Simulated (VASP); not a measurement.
# PbO (rocksalt type) (Fm-3m) in VASP: notebook

Runs on PbO (rocksalt type). Level: PBE. Tasks: single point.

Everything below comes from runs of VASP 6.6.1. Logs are shortened: lines on timing, memory, paths and dates and some standing lists are left out, and cuts for length are marked.

**1. The cell of the first run**

The structure is cubic, space group Fm-3m (No. 225). Conventional cell: a = 5.158 Å, b = 5.158 Å, c = 5.158 Å, α = 90.00°, β = 90.00°, γ = 90.00°. Pb (site symmetry m-3m) has 6 O at 2.58 Å within 3.4 Å. Within 3.4 Å of O (site symmetry m-3m) lie 6 Pb at 2.58 Å.

**2. Single point, PBE (volume scaled by 0.9405)**

INCAR reads:

```
ALGO = Normal
EDIFF = 1E-6
ENCUT = 520
GGA = PE
ISIF = 2
ISMEAR = -1
LASPH = T
LCHARG = F
LREAL = F
LWAVE = F
NBANDS = 17
NELM = 60
PREC = Accurate
SIGMA = 0.05
```

KPOINTS reads:

```
k-points
0
Gamma
  12 12 12
```

POSCAR reads:

```
PbO
1.0
    0.0000000000      2.5790187441      2.5790187441
    2.5790187441      0.0000000000      2.5790187441
    2.5790187441      2.5790187441      0.0000000000
Pb O
1 1
Direct
    0.0000000000      0.0000000000      0.0000000000
    0.5000000000      0.5000000000      0.5000000000
```

Potentials or basis: VASP PAW PBE potentials, release 64 (Pb_d, O).

Command:

```console
> cat potpaw_PBE.64/Pb_d/POTCAR potpaw_PBE.64/O/POTCAR > POTCAR
> mpirun -np 1 vasp_std > vasp.out
```

OUTCAR:

```text
EDIFF = 1E-6
   ENCUT = 520
   GGA = PE
   ISIF = 2
   ISMEAR = -1
   LASPH = T
   LREAL = F
   NELM = 60
   PREC = Accurate

 ion  position               nearest neighbor table
   1  0.000  0.000  0.000-   2 2.58   2 2.58   2 2.58   2 2.58   2 2.58   2 2.58
   2  0.500  0.500  0.500-   1 2.58   1 2.58   1 2.58   1 2.58   1 2.58   1 2.58

  LATTYP: Found a face centered cubic cell.
 ALAT       =     5.1580374882

  Lattice vectors:

 A1 = (   0.0000000000,   2.5790187441,   2.5790187441)
 A2 = (   2.5790187441,   0.0000000000,   2.5790187441)
 A3 = (   2.5790187441,   2.5790187441,   0.0000000000)

Analysis of symmetry for initial positions (statically):
=====================================================================
 Subroutine PRICEL returns:
 Original cell was already a primitive cell.

 Routine SETGRP: Setting up the symmetry group for a
 face centered cubic supercell.

 Subroutine GETGRP returns: Found 48 space group operations
 (whereof 48 operations were pure point group operations)
 out of a pool of 48 trial point group operations.

The static configuration has the point symmetry O_h .

Analysis of symmetry for dynamics (positions and initial velocities):
=====================================================================
 Subroutine PRICEL returns:
 Original cell was already a primitive cell.

 Routine SETGRP: Setting up the symmetry group for a
 face centered cubic supercell.

 Subroutine GETGRP returns: Found 48 space group operations
 (whereof 48 operations were pure point group operations)
 out of a pool of 48 trial point group operations.

The dynamic configuration has the point symmetry O_h .

 Subroutine INISYM returns: Found 48 space group operations
 (whereof 48 operations are pure point group operations),
 and found     1 'primitive' translations

----------------------------------------------------------------------------------------

                                     Primitive cell

  volume of cell :      34.3078

  direct lattice vectors                    reciprocal lattice vectors
     0.000000000  2.579018744  2.579018744    -0.193872185  0.193872185  0.193872185
     2.579018744  0.000000000  2.579018744     0.193872185 -0.193872185  0.193872185
     2.579018744  2.579018744  0.000000000     0.193872185  0.193872185 -0.193872185

  length of vectors
     3.647283286  3.647283286  3.647283286     0.335796475  0.335796475  0.335796475

  position of ions in fractional coordinates (direct lattice)
[... 8 lines left out ...]
----------------------------------------------------------------------------------------

 KPOINTS: k-points

Automatic generation of k-mesh.
 Grid dimensions read from file:
 generate k-points for:   12   12   12

 Generating k-lattice:

  Cartesian coordinates                     Fractional coordinates (reciprocal lattice)
    -0.016156015  0.016156015  0.016156015     0.083333333  0.000000000  0.000000000
     0.016156015 -0.016156015  0.016156015     0.000000000  0.083333333  0.000000000
     0.016156015  0.016156015 -0.016156015     0.000000000  0.000000000  0.083333333

  Length of vectors
     0.027983040  0.027983040  0.027983040

  Shift w.r.t. Gamma in fractional coordinates (k-lattice)
     0.000000000  0.000000000  0.000000000

 Subroutine IBZKPT returns following result:
 ===========================================

 Found     72 irreducible k-points:

 Following reciprocal coordinates:
            Coordinates               Weight
  0.000000  0.000000  0.000000      1.000000
  0.083333  0.000000  0.000000      8.000000
  0.166667  0.000000  0.000000      8.000000
  0.250000  0.000000  0.000000      8.000000
  0.333333  0.000000  0.000000      8.000000
  0.416667  0.000000  0.000000      8.000000
[... 16 lines left out ...]
  0.500000  0.166667  0.000000     24.000000
 -0.416667  0.166667  0.000000     24.000000
 [... further k-points ...]
   k-points           NKPTS =     72   k-points in BZ     NKDIM =     72   number of bands    NBANDS=     17
   number of dos      NEDOS =    301   number of ions     NIONS =      2
   total plane-waves  NPLWV =  21952
   dimension x,y,z NGX =    28 NGY =   28 NGZ =   28
   dimension x,y,z NGXF=    56 NGYF=   56 NGZF=   56
   ions per type =               1   1
   NGX,Y,Z   is equivalent  to a cutoff of  12.76, 12.76, 12.76 a.u.
   NGXF,Y,Z  is equivalent  to a cutoff of  25.53, 25.53, 25.53 a.u.
 SYSTEM =  unknown system
   PREC   = accura    normal or accurate (medium, high low for compatibility)
   ISTART =      0    job   : 0-new  1-cont  2-samecut
   ICHARG =      2    charge: 1-file 2-atom 10-const
   ISPIN  =      1    spin polarized calculation?
   LNONCOLLINEAR =      F non collinear calculations
   LSORBIT =      F    spin-orbit coupling
   LASPH  =      T    aspherical Exc in radial PAW
   ENCUT  =  520.0 eV  38.22 Ry    6.18 a.u.   6.78  6.78  6.78*2*pi/ulx,y,z
   NELM   =     60;   NELMIN=  2; NELMDL= -5     # of ELM steps
   EDIFF  = 0.1E-05   stopping-criterion for ELM
   LREAL  =      F    real-space projection
[... 7 lines left out ...]
   TEBEG  =    0.0;   TEEND  =   0.0 temperature during run
   PSTRESS=    0.0 pullay stress
   NELECT =      20.0000    total number of electrons
   NUPDOWN=      -1.0000    fix difference up-down
   EMIN   =  10.00;   EMAX   =-10.00  energy-range for DOS
   EFERMI =   0.00;   METHOD = LEGACY
   ISMEAR =    -1;   SIGMA  =   0.05  broadening in eV -4-tet -1-fermi 0-gaus
   EFERMI_NEDOS =   21; number of points for ismear=-14 and -15
   IALGO  =     38    algorithm
   IMIX   =      4    mixing-type and parameters
     AMIX     =   0.40;   BMIX     =  1.00
     AMIX_MAG =   1.60;   BMIX_MAG =  1.00
  volume/ion in A,a.u.               =      17.15       115.76
  Fermi-wavevector in a.u.,A,eV,Ry     =   1.367583  2.584357 25.446745  1.870283
  Thomas-Fermi vector in A             =   2.493623
   LORBIT       =      0    0 simple, 1 ext, 2 COOP (PROOUT), +10 PAW based schemes
   GGA     = PE    functional components
   LHFCALC =     F    Hartree Fock is set to
   AEXX    =    0.0000 exact exchange contribution
   IVDW    =     0    specifies the selected vdW correction
   LEPSILON=     F    determine dielectric tensor
   LRPA    =     F    only Hartree local field effects (RPA)
 non-spin polarized calculation
[... 14 lines left out ...]

 E-fermi :   7.3044     XC(G=0): -10.8393

 val. band max:        7.0241481667   @ k =   0.5000   0.0833   0.0000
 cond. band min:       7.5435439092   @ k =   0.5000   0.0000   0.0000
 fundamental gap:      0.5193957424
 Fermi energy:         7.3044070258

 k-point     1 :       0.0000    0.0000    0.0000
  band No.  band energies     occupation
      1     -10.9461      2.00000
      2      -9.4018      2.00000
      3      -9.4018      2.00000
      4      -9.4018      2.00000
      5      -9.2667      2.00000
      6      -9.2667      2.00000
[... 9 lines left out ...]
     16      18.5692      0.00000
     17      18.5692      0.00000

 k-point     2 :       0.0833    0.0000    0.0000
  band No.  band energies     occupation
      1     -10.9031      2.00000
      2      -9.4020      2.00000
      3      -9.3949      2.00000
      4      -9.3949      2.00000
      5      -9.2703      2.00000
      6      -9.2703      2.00000
[... 9 lines left out ...]
     16      18.8417      0.00000
     17      19.8547      0.00000

 k-point     3 :       0.1667    0.0000    0.0000
  band No.  band energies     occupation
      1     -10.7831      2.00000
      2      -9.4031      2.00000
      3      -9.3810      2.00000
      4      -9.3810      2.00000
      5      -9.2747      2.00000
      6      -9.2747      2.00000
[... 9 lines left out ...]
     16      19.4332      0.00000
     17      21.3028      0.00000

 k-point     4 :       0.2500    0.0000    0.0000
  band No.  band energies     occupation
      1     -10.6119      2.00000
      2      -9.4061      2.00000
      3      -9.3786      2.00000
      4      -9.3786      2.00000
      5      -9.2638      2.00000
      6      -9.2638      2.00000
[... 9 lines left out ...]
     16      20.1600      0.00000
     17      22.2651      0.00000

 k-point     5 :       0.3333    0.0000    0.0000
  band No.  band energies     occupation
      1     -10.4302      2.00000
      2      -9.4123      2.00000
      3      -9.3916      2.00000
      4      -9.3916      2.00000
      5      -9.2369      2.00000
      6      -9.2369      2.00000
[... 9 lines left out ...]
     16      20.9867      0.00000
     17      22.2060      0.00000

 k-point     6 :       0.4167    0.0000    0.0000
  band No.  band energies     occupation
      1     -10.2883      2.00000
      2      -9.4205      2.00000
      3      -9.4058      2.00000
      4      -9.4058      2.00000
      5      -9.2121      2.00000
      6      -9.2121      2.00000
[... 9 lines left out ...]
     16      21.8551      0.00000
     17      21.8551      0.00000

 k-point     7 :       0.5000    0.0000    0.0000
  band No.  band energies     occupation
      1     -10.2339      2.00000
      2      -9.4248      2.00000
      3      -9.4115      2.00000
      4      -9.4115      2.00000
      5      -9.2025      2.00000
      6      -9.2025      2.00000
[... 9 lines left out ...]
     16      22.4049      0.00000
     17      22.4049      0.00000

 k-point     8 :       0.0833    0.0833    0.0000
  band No.  band energies     occupation
      1     -10.8928      2.00000
      2      -9.4092      2.00000
      3      -9.3885      2.00000
      4      -9.3885      2.00000
      5      -9.2781      2.00000
      6      -9.2608      2.00000
[... 9 lines left out ...]
     16      19.4524      0.00000
     17      19.7319      0.00000
[... 203 lines left out ...]
      1     -10.7929      2.00000
      2      -9.4291      2.00000
      3      -9.3511      2.00000
      4      -9.3511      2.00000
      5      -9.2499      2.00000
      6      -9.2447      2.00000
[... 9 lines left out ...]
     16      21.2445      0.00000
     17      21.6230      0.00000

 k-point    20 :       0.2500    0.1667    0.0000
  band No.  band energies     occupation
      1     -10.7393      2.00000
      2      -9.4362      2.00000
      3      -9.3318      2.00000
      4      -9.3317      2.00000
      5      -9.2330      2.00000
      6      -9.1823      2.00000
[... 9 lines left out ...]
     16      22.0970      0.00000
     17      22.9642      0.00000

 k-point    21 :       0.3333    0.1667    0.0000
  band No.  band energies     occupation
      1     -10.6686      2.00000
      2      -9.4325      2.00000
      3      -9.3296      2.00000
      4      -9.3214      2.00000
      5      -9.2147      2.00000
      6      -9.0853      2.00000
[... 9 lines left out ...]
     16      22.6670      0.00000
     17      23.5264      0.00000

 k-point    22 :       0.4167    0.1667    0.0000
  band No.  band energies     occupation
      1     -10.5987      2.00000
      2      -9.4212      2.00000
      3      -9.3414      2.00000
      4      -9.3173      2.00000
      5      -9.1983      2.00000
      6      -8.9881      2.00000
[... 9 lines left out ...]
     16      22.9637      0.00000
     17      23.0141      0.00000

 k-point    23 :       0.5000    0.1667    0.0000
  band No.  band energies     occupation
      1     -10.5429      2.00000
      2      -9.4083      2.00000
      3      -9.3555      2.00000
      4      -9.3187      2.00000
      5      -9.1972      2.00000
      6      -8.9263      2.00000
[... 9 lines left out ...]
     16      22.5269      0.00000
     17      22.9813      0.00000

 k-point    24 :      -0.4167    0.1667    0.0000
  band No.  band energies     occupation
      1     -10.5108      2.00000
      2      -9.3981      2.00000
      3      -9.3637      2.00000
      4      -9.3271      2.00000
      5      -9.2162      2.00000
      6      -8.9242      2.00000
[... 9 lines left out ...]
     16      21.5832      0.00000
     17      23.3032      0.00000

 [... further k-points ...]

------------------------ aborting loop because EDIFF is reached ----------------------------------------

  FORCE on cell =-STRESS in cart. coord.  units (eV):
  Direction    XX          YY          ZZ          XY          YZ          ZX
  --------------------------------------------------------------------------------------
  -------------------------------------------------------------------------------------
  Total        1.2938047      1.2938047      1.2938047      0.0000000      0.0000000      0.0000000
  in kB       60.4207066     60.4207066     60.4207066      0.0000000      0.0000000      0.0000000
  external PRESSURE =      60.4207066 kB  Pullay stress =       0.0000000 kB

 VOLUME and BASIS-vectors are now :
 -----------------------------------------------------------------------------
  energy-cutoff  :      520.00
  volume of cell :       34.31
      direct lattice vectors                 reciprocal lattice vectors
     0.000000000  2.579018744  2.579018744    -0.193872185  0.193872185  0.193872185
     2.579018744  0.000000000  2.579018744     0.193872185 -0.193872185  0.193872185
     2.579018744  2.579018744  0.000000000     0.193872185  0.193872185 -0.193872185

 POSITION                                       TOTAL-FORCE (eV/Angst)
 -----------------------------------------------------------------------------------
      0.00000      0.00000      0.00000        -0.000000      0.000000     -0.000000
      2.57902      2.57902      2.57902         0.000000      0.000000      0.000000
 -----------------------------------------------------------------------------------
    total drift:                                0.000000      0.000000      0.000000

  FREE ENERGIE OF THE ION-ELECTRON SYSTEM (eV)
  ---------------------------------------------------
  free  energy   TOTEN  =       -10.3458714156 eV

  energy  without entropy=      -10.3457770997  energy(sigma->0) =      -10.34582426
```

Wall time 17 s (1 thread of Intel Xeon 6975P-C (Granite Rapids), shared host); peak memory 0.18 GiB.

Results:

* Free energy: -10.3459 eV
* Pressure: 6.0 GPa
* Band gap on the k mesh: 0.52 eV, indirect (least direct gap 0.56 eV)

Caveat: the cell differs from its parent crystal (volume scaled by 0.9405); spin-orbit coupling is left out, which moves the levels of the heavy elements. A k mesh can miss the band edges.

**3. Single point, PBE (volume scaled by 0.97)**

INCAR reads:

```
SYSTEM = PbO
PREC = Accurate
ENCUT = 520
EDIFF = 1E-6
ISMEAR = -1
SIGMA = 0.05
LREAL = .False.
LASPH = .True.
NELM = 60
ALGO = Normal
ISIF = 2
LWAVE = .False.
LCHARG = .False.
GGA = PE
NBANDS = 17
```

KPOINTS reads:

```
Automatic mesh
0
Gamma
  12 12 12
  0 0 0
```

POSCAR reads:

```
PbO
1.0
    0.0000000000      2.6057063822      2.6057063822
    2.6057063822      0.0000000000      2.6057063822
    2.6057063822      2.6057063822      0.0000000000
Pb O
1 1
Direct
    0.0000000000      0.0000000000      0.0000000000
    0.5000000000      0.5000000000      0.5000000000
```

Potentials or basis: VASP PAW PBE potentials, release 64 (Pb_d, O).

Command:

```console
> cat potpaw_PBE.64/Pb_d/POTCAR potpaw_PBE.64/O/POTCAR > POTCAR
> mpirun -np 1 vasp_std > vasp.out
```

It took 18 s on 1 thread of Intel Xeon 6975P-C (Granite Rapids), shared host; peak memory 0.18 GiB.

Results (log left out):

```
Free energy            : -10.3764 eV
Pressure               : 2.7 GPa
Band gap on the k mesh : 0.46 eV, indirect (least direct gap 0.56 eV)
```

Levels at points of the mesh, in eV from the valence-band top:
```csv
k point,band 8,band 9,band 10,band 11,band 12,band 13
"(0.00, 0.00, 0.00)",-2.42,-2.42,-2.42,8.38,8.38,8.38
"(0.50, 0.00, 0.00)",-2.00,-2.00,-0.10,0.46,5.04,5.04
"(0.50, 0.50, 0.00)",-5.37,-3.43,-3.43,4.03,6.36,6.36
```

Caveat: the cell differs from its parent crystal (volume scaled by 0.97); spin-orbit coupling is left out, which moves the levels of the heavy elements.

**4. Single point, PBE**

This run uses another cell than the first one, of 18.24 Å³/atom, 1.063 times its volume.

INCAR reads:

```
ALGO     = Normal         # electronic algorithm
EDIFF    = 1E-7           # SCF threshold, eV
ENCUT    = 520            # plane-wave cutoff, eV
GGA      = PE             # functional
ISIF     = 2              # what is computed and relaxed
ISMEAR   = -1             # smearing method
LASPH    = T              # aspherical terms in the spheres
LCHARG   = F              # write CHGCAR
LREAL    = F              # projectors in reciprocal space
LWAVE    = F              # write WAVECAR
NBANDS   = 17             # bands
NELM     = 100            # most SCF steps
PREC     = Accurate       # precision mode
SIGMA    = 0.05           # smearing width, eV
```

KPOINTS reads:

```
k-points
0
Gamma
  12 12 12
```

POSCAR reads:

```
PbO
1.0
    0.0000000000      2.6322970594      2.6322970594
    2.6322970594      0.0000000000      2.6322970594
    2.6322970594      2.6322970594      0.0000000000
Pb O
1 1
Direct
    0.0000000000      0.0000000000      0.0000000000
    0.5000000000      0.5000000000      0.5000000000
```

Command:

```console
> cat potpaw_PBE.64/Pb_d/POTCAR potpaw_PBE.64/O/POTCAR > POTCAR
> mpirun -np 1 vasp_std > vasp.out
```

It took 19 s on 1 thread of Intel Xeon 6975P-C (Granite Rapids), shared host; peak memory 0.18 GiB.

Results (log left out):

```yaml
Free_energy: -10.3865 eV
Pressure: -0.1 GPa
Band_gap_on_the_k_mesh: 0.41 eV, indirect (least direct gap 0.45 eV)
```

Levels at points of the mesh, in eV from the valence-band top:
```tsv
k point	band 6	band 7	band 8	band 9	band 10	band 11	band 12	band 13	band 14	band 15
(0.00, 0.00, 0.00)	-16.24	-7.46	-2.25	-2.25	-2.25	8.14	8.14	8.14	10.41	11.36
(0.50, 0.00, 0.00)	-16.19	-8.37	-1.87	-1.87	-0.04	0.41	4.97	4.97	10.04	14.08
(0.50, 0.50, 0.00)	-15.22	-6.04	-5.11	-3.23	-3.23	4.00	6.22	6.22	6.62	13.95
```

Caveat: spin-orbit coupling is left out, which moves the levels of the heavy elements. A k mesh can miss the band edges.

**5. Single point, PBE (volume scaled by 1.03)**

INCAR reads:

```
SYSTEM = PbO
ALGO     = Normal         ! electronic algorithm
EDIFF    = 1E-7           ! SCF threshold, eV
ENCUT    = 520            ! plane-wave cutoff, eV
GGA      = PE             ! functional
ISIF     = 2              ! what is computed and relaxed
ISMEAR   = -1             ! smearing method
LASPH    = .TRUE.         ! aspherical terms in the spheres
LCHARG   = .TRUE.         ! write CHGCAR
LELF     = .TRUE.         ! ELF
LREAL    = .FALSE.        ! projectors in reciprocal space
LVHAR    = .TRUE.       
LWAVE    = .FALSE.        ! write WAVECAR
NBANDS   = 17             ! bands
NELM     = 80             ! most SCF steps
PREC     = Accurate       ! precision mode
SIGMA    = 0.05           ! smearing width, eV
```

KPOINTS reads:

```
k-points
0
G
  12 12 12
  0 0 0
```

POSCAR reads:

```
PbO
1.0
    0.0000000000      2.6583611016      2.6583611016
    2.6583611016      0.0000000000      2.6583611016
    2.6583611016      2.6583611016      0.0000000000
Pb O
1 1
Direct
    0.0000000000      0.0000000000      0.0000000000
    0.5000000000      0.5000000000      0.5000000000
```

Command:

```console
> cat potpaw_PBE.64/Pb_d/POTCAR potpaw_PBE.64/O/POTCAR > POTCAR
> mpirun -np 1 vasp_std > vasp.out
```

It took 20 s on 1 thread of Intel Xeon 6975P-C (Granite Rapids), shared host; peak memory 0.18 GiB.

The run converged. Its results:

```
Free energy            : -10.3788 eV
Pressure               : -2.5 GPa
Band gap on the k mesh : 0.35 eV, direct
```

Levels at points of the mesh, in eV from the valence-band top:
| k point | band 6 | band 7 | band 8 | band 9 | band 10 | band 11 | band 12 | band 13 | band 14 | band 15 |
| --- | --- | --- | --- | --- | --- | --- | --- | --- | --- | --- |
| (0.00, 0.00, 0.00) | -16.25 | -7.46 | -2.12 | -2.12 | -2.12 | 7.90 | 7.90 | 7.90 | 10.42 | 11.25 |
| (0.50, 0.00, 0.00) | -16.20 | -8.25 | -1.77 | -1.77 | 0.00 | 0.35 | 4.88 | 4.88 | 9.89 | 13.95 |
| (0.50, 0.50, 0.00) | -15.25 | -6.09 | -4.90 | -3.07 | -3.07 | 3.93 | 6.07 | 6.07 | 6.61 | 13.63 |

Caveat: the cell differs from its parent crystal (volume scaled by 1.03); spin-orbit coupling is left out, which moves the levels of the heavy elements. A k mesh can miss the band edges.

**6. Summary**

```csv
cell,gap on the mesh (eV),pressure (GPa)
"a = 3.647 Å, angles 60.0°, 2 atoms",0.52,6.0
"a = 3.685 Å, angles 60.0°, 2 atoms",0.46,2.7
"a = 3.723 Å, angles 60.0°, 2 atoms",0.41,-0.1
"a = 3.759 Å, angles 60.0°, 2 atoms",0.35,-2.5
```

Alike in all rows: task single point; level PBE; potentials or basis VASP PAW PBE potentials, release 64 (Pb_d, O); no spin polarisation; k mesh 12 × 12 × 12; cutoff (eV) 520; smearing fermi-dirac 0.05 eV.

Caveats: spin-orbit coupling is left out, which moves the levels of the heavy elements.

Absolute energies hang on the potentials; compare differences alone.
